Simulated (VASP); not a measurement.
# Ti4C in VASP: relaxation of the atoms with PBE

Aim: the relaxation of the atoms of Ti4C with PBE.

All numbers are computed with VASP 6.6.1; they aren't measurements. Logs are shortened: lines on timing, memory, paths and dates and some standing lists are left out, and cuts for length are marked.

### 1 The cell of the first run

The cell holds a slab with vacuum, 5 atoms: a = 2.938 Å, b = 2.938 Å, c = 22.405 Å, α = 90.00°, β = 90.00°, γ = 120.00°.

### 2 Relaxation of the atoms, PBE

Contents of INCAR:

```
PREC = Accurate ; ENCUT = 520
EDIFF = 1E-6 ; ISMEAR = 0
SIGMA = 0.1 ; LREAL = F
LASPH = T ; NELM = 60
ALGO = Normal ; ISIF = 2
LWAVE = F ; LCHARG = F
LDIPOL = T ; IDIPOL = 3
DIPOL = 0.5 0.5 0.377 ; GGA = PE
IBRION = 2 ; NSW = 36
EDIFFG = -0.025
```

Contents of KPOINTS:

```
Automatic mesh
0
Gamma
  9 9 1
```

Contents of POSCAR:

```
Ti4C
1.0
    2.9384580613      0.0000000000      0.0000000000
   -1.4692290307      2.5447793290      0.0000000000
    0.0000000000      0.0000000000     22.4046135985
Ti C
4 1
Selective dynamics
Direct
    0.6666666667      0.3333333333      0.1785346568  F F F
    0.3333333333      0.6666666667      0.2823220753  F F F
    0.6666666667      0.3333333333      0.3901862329  F F F
    0.3333333333      0.6666666667      0.4867128616  F F F
    0.3333333333      1.1666666667      0.5474146450  F F T
```

Potentials or basis: VASP PAW PBE potentials, release 64 (Ti_sv, C).

On the command line:

```bash
cat potpaw_PBE.64/Ti_sv/POTCAR potpaw_PBE.64/C/POTCAR > POTCAR
mpirun -np 1 vasp_std > vasp.out
```

OUTCAR:

```text
PREC = Accurate
   ENCUT = 520
   EDIFF = 1E-6
   ISMEAR = 0
   LREAL = F
   LASPH = T
   NELM = 60
   ISIF = 2
   GGA = PE
   IBRION = 2
   NSW = 36
   EDIFFG = -0.025

 ion  position               nearest neighbor table
   1  0.667  0.333  0.179-   2 2.88   2 2.88   2 2.88
   2  0.333  0.667  0.282-   1 2.88   1 2.88   1 2.88
   3  0.667  0.333  0.390-   4 2.75   4 2.75   4 2.75
   4  0.333  0.667  0.487-   5 2.00   5 2.00   3 2.75   3 2.75   3 2.75
   5  0.333  0.167  0.547-   4 2.00   4 2.00

  LATTYP: Found a hexagonal cell.
 ALAT       =     2.9384580613
 C/A-ratio  =     7.6246157444

  Lattice vectors:

 A1 = (   2.9384580613,   0.0000000000,   0.0000000000)
 A2 = (  -1.4692290307,   2.5447793290,   0.0000000000)
 A3 = (   0.0000000000,   0.0000000000,  22.4046135985)

Analysis of symmetry for initial positions (statically):
=====================================================================
 Subroutine PRICEL returns:
 Original cell was already a primitive cell.

 Routine SETGRP: Setting up the symmetry group for a
 hexagonal supercell.

 Subroutine GETGRP returns: Found  2 space group operations
 (whereof  2 operations were pure point group operations)
 out of a pool of 24 trial point group operations.

The static configuration has the point symmetry C_1h.

Analysis of symmetry for dynamics (positions and initial velocities):
=====================================================================
 Subroutine PRICEL returns:
 Original cell was already a primitive cell.

 Routine SETGRP: Setting up the symmetry group for a
 hexagonal supercell.

 Subroutine GETGRP returns: Found  2 space group operations
 (whereof  2 operations were pure point group operations)
 out of a pool of 24 trial point group operations.

The dynamic configuration has the point symmetry C_1h.

Analysis of constrained symmetry for selective dynamics:
=====================================================================
 Subroutine PRICEL returns:
 Original cell was already a primitive cell.

 Routine SETGRP: Setting up the symmetry group for a
 hexagonal supercell.

 Subroutine GETGRP returns: Found  2 space group operations
 (whereof  2 operations were pure point group operations)
 out of a pool of 24 trial point group operations.

The constrained configuration has the point symmetry C_1h.

 Subroutine INISYM returns: Found  2 space group operations
 (whereof  2 operations are pure point group operations),
 and found     1 'primitive' translations

----------------------------------------------------------------------------------------

                                     Primitive cell

  volume of cell :     167.5356

  direct lattice vectors                    reciprocal lattice vectors
     2.938458061  0.000000000  0.000000000     0.340314539  0.196480691  0.000000000
    -1.469229031  2.544779329  0.000000000     0.000000000  0.392961381  0.000000000
     0.000000000  0.000000000 22.404613598     0.000000000  0.000000000  0.044633664

  length of vectors
     2.938458061  2.938458061 22.404613598     0.392961381  0.392961381  0.044633664

  position of ions in fractional coordinates (direct lattice)
     0.666666667  0.333333333  0.178534657
     0.333333333  0.666666667  0.282322075
     0.666666667  0.333333333  0.390186233
     0.333333333  0.666666667  0.486712862
     0.333333333  0.166666667  0.547414645

  ion indices of the primitive-cell ions
   primitive index   ion index
                 1           1
                 2           2
                 3           3
                 4           4
                 5           5

----------------------------------------------------------------------------------------

 KPOINTS: Automatic mesh

Automatic generation of k-mesh.
 Grid dimensions read from file:
 generate k-points for:    9    9    1

 Generating k-lattice:

  Cartesian coordinates                     Fractional coordinates (reciprocal lattice)
     0.037812727  0.021831188  0.000000000     0.111111111  0.000000000  0.000000000
     0.000000000  0.043662376  0.000000000     0.000000000  0.111111111  0.000000000
     0.000000000  0.000000000  0.044633664     0.000000000  0.000000000  1.000000000

  Length of vectors
     0.043662376  0.043662376  0.044633664

  Shift w.r.t. Gamma in fractional coordinates (k-lattice)
     0.000000000  0.000000000  0.000000000

 Subroutine IBZKPT returns following result:
 ===========================================

 Found     25 irreducible k-points:

 Following reciprocal coordinates:
            Coordinates               Weight
  0.000000  0.000000  0.000000      1.000000
  0.111111 -0.000000  0.000000      2.000000
  0.000000  0.111111  0.000000      4.000000
  0.222222  0.000000  0.000000      2.000000
  0.000000  0.222222  0.000000      4.000000
  0.333333 -0.000000  0.000000      2.000000
[... 16 lines left out ...]
 -0.222222 -0.444444  0.000000      4.000000
  0.444444  0.333333  0.000000      4.000000
   k-points           NKPTS =     25   k-points in BZ     NKDIM =     25   number of bands    NBANDS=     31
   number of dos      NEDOS =    301   number of ions     NIONS =      5
   total plane-waves  NPLWV =  96768
   dimension x,y,z NGX =    24 NGY =   24 NGZ =  168
   dimension x,y,z NGXF=    48 NGYF=   48 NGZF=  336
   ions per type =               4   1
   NGX,Y,Z   is equivalent  to a cutoff of  13.58, 13.58, 12.47 a.u.
   NGXF,Y,Z  is equivalent  to a cutoff of  27.16, 27.16, 24.93 a.u.
 SYSTEM =  unknown system
   PREC   = accura    normal or accurate (medium, high low for compatibility)
   ISTART =      0    job   : 0-new  1-cont  2-samecut
   ICHARG =      2    charge: 1-file 2-atom 10-const
   ISPIN  =      1    spin polarized calculation?
   LNONCOLLINEAR =      F non collinear calculations
   LSORBIT =      F    spin-orbit coupling
   LASPH  =      T    aspherical Exc in radial PAW
   ENCUT  =  520.0 eV  38.22 Ry    6.18 a.u.   5.46  5.46 41.66*2*pi/ulx,y,z
   NELM   =     60;   NELMIN=  2; NELMDL= -5     # of ELM steps
   EDIFF  = 0.1E-05   stopping-criterion for ELM
   LREAL  =      F    real-space projection
   EDIFFG = -.3E-01   stopping-criterion for IOM
   NSW    =     36    number of steps for IOM
   IBRION =      2    ionic relax: 0-MD 1-quasi-New 2-CG
   NFREE  =      1    steps in history (QN), initial steepest desc. (CG)
   ISIF   =      2    stress and relaxation
   ISYM   =      2    0-nonsym 1-usesym 2-fastsym
   POTIM  = 0.5000    time-step for ionic-motion
   TEBEG  =    0.0;   TEEND  =   0.0 temperature during run
   PSTRESS=    0.0 pullay stress
   NELECT =      52.0000    total number of electrons
   NUPDOWN=      -1.0000    fix difference up-down
   EMIN   =  10.00;   EMAX   =-10.00  energy-range for DOS
   EFERMI =   0.00;   METHOD = LEGACY
   ISMEAR =     0;   SIGMA  =   0.10  broadening in eV -4-tet -1-fermi 0-gaus
   EFERMI_NEDOS =   21; number of points for ismear=-14 and -15
   IALGO  =     38    algorithm
   IMIX   =      4    mixing-type and parameters
     AMIX     =   0.40;   BMIX     =  1.00
     AMIX_MAG =   1.60;   BMIX_MAG =  1.00
  volume/ion in A,a.u.               =      33.51       226.12
  Fermi-wavevector in a.u.,A,eV,Ry     =   1.108427  2.094622 16.716246  1.228609
  Thomas-Fermi vector in A             =   2.244954
   LORBIT       =      0    0 simple, 1 ext, 2 COOP (PROOUT), +10 PAW based schemes
   GGA     = PE    functional components
   LHFCALC =     F    Hartree Fock is set to
   AEXX    =    0.0000 exact exchange contribution
   IVDW    =     0    specifies the selected vdW correction
   LEPSILON=     F    determine dielectric tensor
   LRPA    =     F    only Hartree local field effects (RPA)
 conjugate gradient relaxation of ions
 non-spin polarized calculation
 Gauss-broadening in eV      SIGMA  =   0.10
  energy-cutoff  :      520.00
  volume of cell :      167.54
 maximum number of plane-waves:      4595
 NGX is ok and might be reduce to    24

 dipolmoment           0.000000      0.000000     -0.128176 electrons x Angstroem

--------------------------------------- Ionic step        1  -------------------------------------------

 number of electron      51.9999992 magnetization

 Free energy of the ion-electron system (eV)
  ---------------------------------------------------
  ext. energy  EPLUGINS =         0.00000000
  ---------------------------------------------------
  free energy    TOTEN  =       -36.28974240 eV

  energy without entropy =      -36.24426574  energy(sigma->0) =      -36.26700407

------------------------ aborting loop because EDIFF is reached ----------------------------------------

  FORCE on cell =-STRESS in cart. coord.  units (eV):
  Direction    XX          YY          ZZ          XY          YZ          ZX
  --------------------------------------------------------------------------------------
  -------------------------------------------------------------------------------------
  Total       -0.5360019      0.9299286     -2.0202590     -1.2695331      0.2509292      0.4346219
  in kB       -5.1258962      8.8930988    -19.3201523    -12.1408058      2.3996876      4.1563782
  external PRESSURE =      -5.1843165 kB  Pullay stress =       0.0000000 kB
[... 102 lines left out ...]
  energy  without entropy=      -36.4295346447  energy(sigma->0) =      -36.44777921

--------------------------------------- Ionic step        4  -------------------------------------------

 number of electron      51.9999992 magnetization

 dipolmoment           0.000000      0.000000      0.080881 electrons x Angstroem

 Free energy of the ion-electron system (eV)
  ---------------------------------------------------
  ext. energy  EPLUGINS =         0.00000000
  ---------------------------------------------------
  free energy    TOTEN  =       -36.46668199 eV

  energy without entropy =      -36.43001896  energy(sigma->0) =      -36.44835048

 E-fermi :   0.6891     XC(G=0):  -6.0203

 val. band max:        0.6625580206   @ k =   0.2222   0.0000   0.0000
 cond. band min:       0.6903558319   @ k =   0.1111   0.1111   0.0000
 fundamental gap:      0.0277978113
 Fermi energy:         0.6891310790

 k-point     1 :       0.0000    0.0000    0.0000
  band No.  band energies     occupation
      1     -56.2899      2.00000
      2     -56.1025      2.00000
      3     -56.0289      2.00000
      4     -55.1798      2.00000
      5     -32.7155      2.00000
      6     -32.4991      2.00000
[... 805 lines left out ...]
     30       1.2027      0.00000
     31       1.5913      0.00000

 [... further k-points ...]

------------------------ aborting loop because EDIFF is reached ----------------------------------------

 vacuum level on the upper side and lower side of the slab       (xc-potential included)         0.770        -1.193

  FORCE on cell =-STRESS in cart. coord.  units (eV):
  Direction    XX          YY          ZZ          XY          YZ          ZX
  --------------------------------------------------------------------------------------
  -------------------------------------------------------------------------------------
  Total        0.5361444      3.4449259      0.8075165     -2.5190787      0.3473337      0.6015990
  in kB        5.1272594     32.9445352      7.7224466    -24.0904675      3.3216239      5.7532148
  external PRESSURE =      15.2647471 kB  Pullay stress =       0.0000000 kB

 VOLUME and BASIS-vectors are now :
 -----------------------------------------------------------------------------
  energy-cutoff  :      520.00
  volume of cell :      167.54
      direct lattice vectors                 reciprocal lattice vectors
     2.938458061  0.000000000  0.000000000     0.340314539  0.196480691  0.000000000
    -1.469229031  2.544779329  0.000000000     0.000000000  0.392961381  0.000000000
     0.000000000  0.000000000 22.404613598     0.000000000  0.000000000  0.044633664
[... 11 lines left out ...]
  FREE ENERGIE OF THE ION-ELECTRON SYSTEM (eV)
  ---------------------------------------------------
  free  energy   TOTEN  =       -36.4666819929 eV

  energy  without entropy=      -36.4300189629  energy(sigma->0) =      -36.44835048

 reached required accuracy - stopping structural energy minimisation

 vacuum level on the upper side and lower side of the slab         6.909         4.896
```

Wall time 9.3 min (1 thread of Intel Xeon Platinum 8559C (Emerald Rapids), shared host); peak memory 0.36 GiB.

What came out:

- Free energy: -36.4667 eV
- Energy gained by relaxing: 35.4 meV/atom
- Ionic steps: 4
- Band gap on the k mesh: zero (bands 26 and 27 overlap by 0.98 eV)

Step by step:
```csv
step,energy change (eV),largest force on free atoms (eV/Å),pressure (GPa)
1,0.0000,1.7706,-0.52
2,-0.1251,1.1086,0.40
3,-0.1763,0.1433,1.68
4,-0.1769,0.0224,1.53
```

Final structure:
```
Ti C
1.0
     2.93846    0.00000    0.00000
    -1.46923    2.54478    0.00000
     0.00000    0.00000   22.40461
Ti C
4 1
Direct
  0.66667 0.33333 0.17853
  0.33333 0.66667 0.28232
  0.66667 0.33333 0.39019
  0.33333 0.66667 0.48671
  0.33333 0.16667 0.53977
```

Levels at points of the mesh, in eV from the Fermi level:
```tsv
k point	band 23	band 24	band 25	band 26	band 27	band 28	band 29	band 30
(0.00, 0.00, 0.00)	-0.33	-0.16	0.30	0.51	0.73	0.73	0.75	0.85
```

The gap in the log of VASP goes by the Fermi energy; the results here count the filled bands.